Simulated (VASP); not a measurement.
# MnF2 (P4_2/mnm) in VASP: a series of runs

The runs below take MnF2 through single point, with PBE, PBEsol.

Everything below comes from runs of VASP 6.6.1. Logs are shortened: lines on timing, memory, paths and dates and some standing lists are left out, and cuts for length are marked.

## 1. The cell of the first run

Symmetry: P4_2/mnm, No. 136, tetragonal system. Conventional cell: a = 4.874 Å, b = 4.874 Å, c = 3.311 Å, α = 90.00°, β = 90.00°, γ = 90.00°. Within 2.8 Å of Mn (site symmetry mmm) lie 6 F at 2.10 to 2.13 Å. F (site symmetry m2m) has 3 Mn at 2.10 to 2.13 Å and 1 F at 2.68 Å within 2.8 Å.

## 2. Single point, PBE

Input file INCAR:

```
SYSTEM = MnF2
PREC = Accurate ; ENCUT = 520
EDIFF = 1E-6 ; ISMEAR = -1
SIGMA = 0.05 ; LREAL = .False.
LASPH = .True. ; NELM = 60
ALGO = Normal ; ISIF = 2
LWAVE = .False. ; LCHARG = .False.
GGA = PE ; NBANDS = 36
```

Input file KPOINTS:

```
Automatic mesh
0
Gamma
  6 6 8
  0 0 0
```

Input file POSCAR:

```
MnF2
1.0
    4.8738000000      0.0000000000      0.0000000000
    0.0000000000      4.8738000000      0.0000000000
    0.0000000000      0.0000000000      3.3107000000
Mn F
2 4
Direct
    0.5000000000      0.5000000000      0.5000000000
    0.0000000000      0.0000000000      0.0000000000
    0.8053000000      0.1947000000      0.5000000000
    0.6947000000      0.6947000000      0.0000000000
    0.1947000000      0.8053000000      0.5000000000
    0.3053000000      0.3053000000      0.0000000000
```

Potentials or basis: VASP PAW PBE potentials, release 64 (Mn_pv, F).

The run is started by

```sh
> cat potpaw_PBE.64/Mn_pv/POTCAR potpaw_PBE.64/F/POTCAR > POTCAR
> mpirun -np 1 vasp_std > vasp.out
```

OUTCAR:

```text
SYSTEM = MnF2
   PREC = Accurate
   ENCUT = 520
   EDIFF = 1E-6
   ISMEAR = -1
   LREAL = .False.
   LASPH = .True.
   NELM = 60
   ISIF = 2
   GGA = PE

 ion  position               nearest neighbor table
   1  0.500  0.500  0.500-   3 2.10   5 2.10   4 2.13   6 2.13   4 2.13   6 2.13
   2  0.000  0.000  0.000-   4 2.10   6 2.10   5 2.13   3 2.13   3 2.13   5 2.13
   3  0.805  0.195  0.500-   1 2.10   2 2.13   2 2.13
   4  0.695  0.695  0.000-   2 2.10   1 2.13   1 2.13
   5  0.195  0.805  0.500-   1 2.10   2 2.13   2 2.13
   6  0.305  0.305  0.000-   2 2.10   1 2.13   1 2.13

  LATTYP: Found a simple tetragonal cell.
 ALAT       =     4.8738000000
 C/A-ratio  =     0.6792851574

  Lattice vectors:

 A1 = (   4.8738000000,   0.0000000000,   0.0000000000)
 A2 = (   0.0000000000,   4.8738000000,   0.0000000000)
 A3 = (   0.0000000000,   0.0000000000,   3.3107000000)

Analysis of symmetry for initial positions (statically):
=====================================================================
 Subroutine PRICEL returns:
 Original cell was already a primitive cell.

 Routine SETGRP: Setting up the symmetry group for a
 simple tetragonal supercell.

 Subroutine GETGRP returns: Found 16 space group operations
 (whereof  8 operations were pure point group operations)
 out of a pool of 16 trial point group operations.

The static configuration has the point symmetry D_2h.
 The point group associated with its full space group is D_4h.

Analysis of symmetry for dynamics (positions and initial velocities):
=====================================================================
 Subroutine PRICEL returns:
 Original cell was already a primitive cell.

 Routine SETGRP: Setting up the symmetry group for a
 simple tetragonal supercell.

 Subroutine GETGRP returns: Found 16 space group operations
 (whereof  8 operations were pure point group operations)
 out of a pool of 16 trial point group operations.

The dynamic configuration has the point symmetry D_2h.
 The point group associated with its full space group is D_4h.

 Subroutine INISYM returns: Found 16 space group operations
 (whereof  8 operations are pure point group operations),
 and found     1 'primitive' translations

----------------------------------------------------------------------------------------

                                     Primitive cell

  volume of cell :      78.6421

  direct lattice vectors                    reciprocal lattice vectors
     4.873800000  0.000000000  0.000000000     0.205178711  0.000000000  0.000000000
     0.000000000  4.873800000  0.000000000     0.000000000  0.205178711  0.000000000
     0.000000000  0.000000000  3.310700000     0.000000000  0.000000000  0.302050926

  length of vectors
     4.873800000  4.873800000  3.310700000     0.205178711  0.205178711  0.302050926

  position of ions in fractional coordinates (direct lattice)
     0.500000000  0.500000000  0.500000000
     0.000000000  0.000000000  0.000000000
     0.805300000  0.194700000  0.500000000
     0.694700000  0.694700000  0.000000000
     0.194700000  0.805300000  0.500000000
     0.305300000  0.305300000  0.000000000

  ion indices of the primitive-cell ions
   primitive index   ion index
                 1           1
                 2           2
                 3           3
                 4           4
                 5           5
                 6           6

----------------------------------------------------------------------------------------

 KPOINTS: Automatic mesh

Automatic generation of k-mesh.
 Grid dimensions read from file:
 generate k-points for:    6    6    8

 Generating k-lattice:

  Cartesian coordinates                     Fractional coordinates (reciprocal lattice)
     0.034196452  0.000000000  0.000000000     0.166666667  0.000000000  0.000000000
     0.000000000  0.034196452  0.000000000     0.000000000  0.166666667  0.000000000
     0.000000000  0.000000000  0.037756366     0.000000000  0.000000000  0.125000000

  Length of vectors
     0.034196452  0.034196452  0.037756366

  Shift w.r.t. Gamma in fractional coordinates (k-lattice)
     0.000000000  0.000000000  0.000000000

 Subroutine IBZKPT returns following result:
 ===========================================

 Found     50 irreducible k-points:

 Following reciprocal coordinates:
            Coordinates               Weight
  0.000000  0.000000  0.000000      1.000000
  0.166667  0.000000  0.000000      4.000000
  0.333333  0.000000  0.000000      4.000000
  0.500000  0.000000  0.000000      2.000000
  0.166667  0.166667  0.000000      4.000000
  0.333333  0.166667  0.000000      8.000000
[... 16 lines left out ...]
  0.333333  0.000000  0.250000      8.000000
  0.500000  0.000000  0.250000      4.000000
 [... further k-points ...]
   k-points           NKPTS =     50   k-points in BZ     NKDIM =     50   number of bands    NBANDS=     36
   number of dos      NEDOS =    301   number of ions     NIONS =      6
   total plane-waves  NPLWV =  36288
   dimension x,y,z NGX =    36 NGY =   36 NGZ =   28
   dimension x,y,z NGXF=    72 NGYF=   72 NGZF=   56
   ions per type =               2   4
   NGX,Y,Z   is equivalent  to a cutoff of  12.28, 12.28, 14.06 a.u.
   NGXF,Y,Z  is equivalent  to a cutoff of  24.56, 24.56, 28.12 a.u.
 SYSTEM =  MnF2
   PREC   = accura    normal or accurate (medium, high low for compatibility)
   ISTART =      0    job   : 0-new  1-cont  2-samecut
   ICHARG =      2    charge: 1-file 2-atom 10-const
   ISPIN  =      1    spin polarized calculation?
   LNONCOLLINEAR =      F non collinear calculations
   LSORBIT =      F    spin-orbit coupling
   LASPH  =      T    aspherical Exc in radial PAW
   ENCUT  =  520.0 eV  38.22 Ry    6.18 a.u.   9.06  9.06  6.16*2*pi/ulx,y,z
   NELM   =     60;   NELMIN=  2; NELMDL= -5     # of ELM steps
   EDIFF  = 0.1E-05   stopping-criterion for ELM
   LREAL  =      F    real-space projection
   EDIFFG = 0.1E-04   stopping-criterion for IOM
   NSW    =      0    number of steps for IOM
   IBRION =     -1    ionic relax: 0-MD 1-quasi-New 2-CG
   NFREE  =      0    steps in history (QN), initial steepest desc. (CG)
   ISIF   =      2    stress and relaxation
   ISYM   =      2    0-nonsym 1-usesym 2-fastsym
   POTIM  = 0.5000    time-step for ionic-motion
   TEBEG  =    0.0;   TEEND  =   0.0 temperature during run
   PSTRESS=    0.0 pullay stress
   NELECT =      54.0000    total number of electrons
   NUPDOWN=      -1.0000    fix difference up-down
   EMIN   =  10.00;   EMAX   =-10.00  energy-range for DOS
   EFERMI =   0.00;   METHOD = LEGACY
   ISMEAR =    -1;   SIGMA  =   0.05  broadening in eV -4-tet -1-fermi 0-gaus
   EFERMI_NEDOS =   21; number of points for ismear=-14 and -15
   IALGO  =     38    algorithm
   IMIX   =      4    mixing-type and parameters
     AMIX     =   0.40;   BMIX     =  1.00
     AMIX_MAG =   1.60;   BMIX_MAG =  1.00
  volume/ion in A,a.u.               =      13.11        88.45
  Fermi-wavevector in a.u.,A,eV,Ry     =   1.444290  2.729312 28.381385  2.085973
  Thomas-Fermi vector in A             =   2.562601
   LORBIT       =      0    0 simple, 1 ext, 2 COOP (PROOUT), +10 PAW based schemes
   GGA     = PE    functional components
   LHFCALC =     F    Hartree Fock is set to
   AEXX    =    0.0000 exact exchange contribution
   IVDW    =     0    specifies the selected vdW correction
   LEPSILON=     F    determine dielectric tensor
   LRPA    =     F    only Hartree local field effects (RPA)
 non-spin polarized calculation
  energy-cutoff  :      520.00
  volume of cell :       78.64
 maximum number of plane-waves:      2144
   NGX = 19   NGY = 19   NGZ = 13

 number of electron      54.0000047 magnetization

 Free energy of the ion-electron system (eV)
  ---------------------------------------------------
  ext. energy  EPLUGINS =         0.00000000
  ---------------------------------------------------
  free energy    TOTEN  =       -33.50874847 eV

  energy without entropy =      -33.36625110  energy(sigma->0) =      -33.43749979

 E-fermi :   3.1741     XC(G=0):  -9.8508

 val. band max:        3.1723722673   @ k =   0.1667   0.0000   0.3750
 cond. band min:       3.1762905584   @ k =   0.3333   0.0000   0.3750
 fundamental gap:      0.0039182912
 Fermi energy:         3.1741167701

 k-point     1 :       0.0000    0.0000    0.0000
  band No.  band energies     occupation
      1     -44.8336      2.00000
      2     -44.8336      2.00000
      3     -44.7335      2.00000
      4     -44.7314      2.00000
      5     -44.7079      2.00000
      6     -44.7079      2.00000
[... 28 lines left out ...]
     35      10.2150      0.00000
     36      11.7447      0.00000

 k-point     2 :       0.1667    0.0000    0.0000
  band No.  band energies     occupation
      1     -44.8335      2.00000
      2     -44.8335      2.00000
      3     -44.7334      2.00000
      4     -44.7315      2.00000
      5     -44.7080      2.00000
      6     -44.7080      2.00000
[... 28 lines left out ...]
     35      10.4131      0.00000
     36      11.9758      0.00000

 k-point     3 :       0.3333    0.0000    0.0000
  band No.  band energies     occupation
      1     -44.8335      2.00000
      2     -44.8335      2.00000
      3     -44.7330      2.00000
      4     -44.7319      2.00000
      5     -44.7081      2.00000
      6     -44.7081      2.00000
[... 28 lines left out ...]
     35      10.9523      0.00000
     36      12.0026      0.00000

 k-point     4 :       0.5000    0.0000    0.0000
  band No.  band energies     occupation
      1     -44.8335      2.00000
      2     -44.8335      2.00000
      3     -44.7324      2.00000
      4     -44.7324      2.00000
      5     -44.7081      2.00000
      6     -44.7081      2.00000
[... 28 lines left out ...]
     35      11.6219      0.00000
     36      11.6219      0.00000

 k-point     5 :       0.1667    0.1667    0.0000
  band No.  band energies     occupation
      1     -44.8336      2.00000
      2     -44.8335      2.00000
      3     -44.7333      2.00000
      4     -44.7316      2.00000
      5     -44.7081      2.00000
      6     -44.7079      2.00000
[... 655 lines left out ...]
 k-point    22 :       0.1667    0.0000    0.2500
  band No.  band energies     occupation
      1     -44.8328      2.00000
      2     -44.8328      2.00000
      3     -44.7451      2.00000
      4     -44.7438      2.00000
      5     -44.7059      2.00000
      6     -44.7059      2.00000
[... 28 lines left out ...]
     35      11.6917      0.00000
     36      12.0562      0.00000

 k-point    23 :       0.3333    0.0000    0.2500
  band No.  band energies     occupation
      1     -44.8328      2.00000
      2     -44.8328      2.00000
      3     -44.7448      2.00000
      4     -44.7441      2.00000
      5     -44.7060      2.00000
      6     -44.7059      2.00000
[... 28 lines left out ...]
     35      12.1024      0.00000
     36      12.2368      0.00000

 k-point    24 :       0.5000    0.0000    0.2500
  band No.  band energies     occupation
      1     -44.8328      2.00000
      2     -44.8328      2.00000
      3     -44.7444      2.00000
      4     -44.7444      2.00000
      5     -44.7060      2.00000
      6     -44.7060      2.00000
[... 28 lines left out ...]
     35      12.3680      0.00000
     36      12.3680      0.00000

 [... further k-points ...]

------------------------ aborting loop because EDIFF is reached ----------------------------------------

  FORCE on cell =-STRESS in cart. coord.  units (eV):
  Direction    XX          YY          ZZ          XY          YZ          ZX
  --------------------------------------------------------------------------------------
  -------------------------------------------------------------------------------------
  Total       -6.9590901     -6.9590901     -9.2109727     -0.0000000      0.0000000      0.0000000
  in kB     -141.7776596   -141.7776596   -187.6553039     -0.0000000      0.0000000      0.0000000
  external PRESSURE =    -157.0702077 kB  Pullay stress =       0.0000000 kB

 VOLUME and BASIS-vectors are now :
 -----------------------------------------------------------------------------
  energy-cutoff  :      520.00
  volume of cell :       78.64
      direct lattice vectors                 reciprocal lattice vectors
     4.873800000  0.000000000  0.000000000     0.205178711  0.000000000  0.000000000
     0.000000000  4.873800000  0.000000000     0.000000000  0.205178711  0.000000000
     0.000000000  0.000000000  3.310700000     0.000000000  0.000000000  0.302050926

 POSITION                                       TOTAL-FORCE (eV/Angst)
 -----------------------------------------------------------------------------------
      2.43690      2.43690      1.65535         0.000000      0.000000      0.000000
      0.00000      0.00000      0.00000         0.000000      0.000000      0.000000
      3.92487      0.94893      1.65535         0.022064     -0.022064      0.000000
      3.38583      3.38583      0.00000        -0.022064     -0.022064      0.000000
      0.94893      3.92487      1.65535        -0.022064      0.022064      0.000000
      1.48797      1.48797      0.00000         0.022064      0.022064      0.000000
 -----------------------------------------------------------------------------------
    total drift:                                0.000000      0.000000      0.000000

  FREE ENERGIE OF THE ION-ELECTRON SYSTEM (eV)
  ---------------------------------------------------
  free  energy   TOTEN  =       -33.5087484706 eV

  energy  without entropy=      -33.3662511023  energy(sigma->0) =      -33.43749979
```

It took 2.7 min on 1 thread of Intel Xeon Platinum 8375C at 2.90GHz (Ice Lake), shared host; peak memory 0.24 GiB.

Results:

| Item | Value |
| --- | --- |
| Free energy | -33.5087 eV |
| Pressure | -15.7 GPa |
| Largest force | 0.031 eV/Å |
| Band gap on the k mesh | zero (bands 27 and 28 overlap by 0.19 eV) |

Forces on the atoms (eV/Å):
```
Mn   0.000  0.000  0.000
Mn   0.000  0.000  0.000
F    0.022 -0.022  0.000
F   -0.022 -0.022  0.000
F   -0.022  0.022  0.000
F    0.022  0.022  0.000
```

Caveat: the cell stands under tension; the run has no spin polarisation; semilocal functionals often make such compounds metallic where correlation or magnetic order opens a gap, which also shifts bond lengths. With open d or f shells a metallic result of PBE can be an artefact of self-interaction; +U or a hybrid may open a gap.

## 3. Single point, PBEsol, collinear spin, ferromagnetic start

Input file INCAR:

```
PREC = Accurate
ENCUT = 520
EDIFF = 1E-7
ISMEAR = -1
SIGMA = 0.05
LREAL = False
LASPH = True
NELM = 150
ALGO = Normal
ISIF = 2
LWAVE = False
LCHARG = True
ISPIN = 2
MAGMOM = 5.5 5.5 0 0 0 0
LORBIT = 11
LMAXMIX = 4
GGA = PS
LELF = True
LVHAR = True
NBANDS = 40
```

Input file KPOINTS:

```
Automatic mesh
0
Gamma
  6 6 8
```

POSCAR is that of step 2.

Potentials or basis: VASP PAW PBE potentials, release 64 (Mn_pv, F).

The run is started by

```sh
> cat potpaw_PBE.64/Mn_pv/POTCAR potpaw_PBE.64/F/POTCAR > POTCAR
> mpirun -np 1 vasp_std > vasp.out
```

It took 3.8 min on 1 thread of Intel Xeon Platinum 8375C at 2.90GHz (Ice Lake), shared host; peak memory 0.35 GiB.

The run converged. Its results:

```yaml
Free_energy: -40.6355 eV
Pressure: -0.6 GPa
Band_gap_on_the_k_mesh: 0.94 eV
Net_moment: 10.00 μB per cell
Site_moments: Mn +4.58; F +0.09 μB
Valence_electrons_inside_the_program's_atomic_spheres: Mn 11.26; F 6.08
```

Stress tensor (GPa, compression positive):
```
-0.54  0.00  0.00
 0.00 -0.54  0.00
 0.00  0.00 -0.82
```

Levels at points of the mesh, in eV from the valence-band top:
Spin up:
```csv
k point,band 29,band 30,band 31,band 32,band 33,band 34,band 35,band 36
"(0.00, 0.00, 0.00)",-1.58,-0.56,-0.56,0.00,0.94,6.25,6.25,7.65
"(0.50, 0.00, 0.00)",-0.83,-0.83,-0.69,-0.69,3.30,3.30,7.59,7.59
"(0.50, 0.50, 0.00)",-1.14,-1.14,-0.57,-0.57,4.82,4.82,5.36,5.36
"(0.00, 0.00, 0.50)",-1.25,-1.25,-1.02,-1.02,5.56,5.56,9.36,9.36
"(0.50, 0.00, 0.50)",-1.68,-1.68,-0.33,-0.33,6.64,6.64,6.76,6.76
"(0.50, 0.50, 0.50)",-1.28,-1.28,-0.84,-0.84,6.62,6.62,7.71,7.71
```
Spin down:
| k point | band 20 | band 21 | band 22 | band 23 | band 24 | band 25 |
| --- | --- | --- | --- | --- | --- | --- |
| (0.00, 0.00, 0.00) | -4.68 | -4.68 | -4.38 | 1.62 | 1.68 | 2.09 |
| (0.50, 0.00, 0.00) | -5.47 | -4.72 | -4.72 | 1.86 | 1.86 | 2.28 |
| (0.50, 0.50, 0.00) | -5.13 | -5.05 | -5.05 | 1.74 | 1.74 | 2.17 |
| (0.00, 0.00, 0.50) | -5.31 | -5.09 | -5.09 | 2.10 | 2.10 | 2.18 |
| (0.50, 0.00, 0.50) | -5.15 | -4.89 | -4.89 | 1.81 | 1.81 | 2.23 |
| (0.50, 0.50, 0.50) | -4.87 | -4.79 | -4.79 | 2.07 | 2.07 | 2.16 |

Caveat: the PAW data sets were made with another functional, which shifts forces and pressure a little; the run started ferromagnetic, and an antiferromagnetic order may lie lower in energy. A k mesh can miss the band edges.
